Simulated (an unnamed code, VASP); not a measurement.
Al2Au in VASP and in the unnamed code

```
CELL_PARAMETERS angstrom
0.00000 3.00000 3.00000
3.00000 0.00000 3.00000
3.00000 3.00000 0.00000
ATOMIC_POSITIONS crystal
Au 0.00000 0.00000 0.00000
Al 0.75000 0.75000 0.75000
Al 0.25000 0.25000 0.25000
```

Alike in both runs: functional PBEsol-based screened hybrid with a share of 0.25 of exact exchange and HFSCREEN = 0.207; k mesh 4 × 4 × 4; occupations fermi-dirac, width 0.05 eV; no spin polarisation.

|  | VASP | unnamed code |
| --- | --- | --- |
| version | VASP 6.6.1 | unnamed code |
| potentials or method | VASP PAW PBE potentials, release 64 (Au, Al) | unnamed-code PAW |
| plane-wave cutoff (eV) | 520 | 420 |
| valence electrons in the cell | 17 | 25 |
| task | single point | band structure |

```csv
,VASP,unnamed code,unnamed code less VASP
gap on the k mesh at the Fermi level (eV),none,none,-
pressure (GPa),-1.9,-1.8,+0.13
```

VASP's potentials were made for PBE, not for PBEsol-based screened hybrid. A gap of «none» marks a metal or a gap that the smearing closes. The functional is the same, so the differences come from potentials, cutoffs and numerics. VASP's potentials hold 17 valence electrons a cell and the unnamed code's 25, so a difference there can come from the potentials and not from the codes.

The k mesh is coarse, so the values compare programs but aren't converged. Neither program's run includes spin-orbit coupling.

Run times:

|  | VASP | unnamed code |
| --- | --- | --- |
| wall time | not given | 24 s |
| run on | 1 core | 2 threads |
| processor | Intel Xeon 8259CL | AMD EPYC 7R13 (Zen 3) |
| GPUs | none | 1 NVIDIA H100 GPU |
| launch command | `mpirun -np 1 vasp_std > vasp.out` | not recorded |

Each run was timed once on a shared host, so it is rough. A run may also have computed things that aren't shown. The unnamed code was a development build. These times show the scale of the cost.
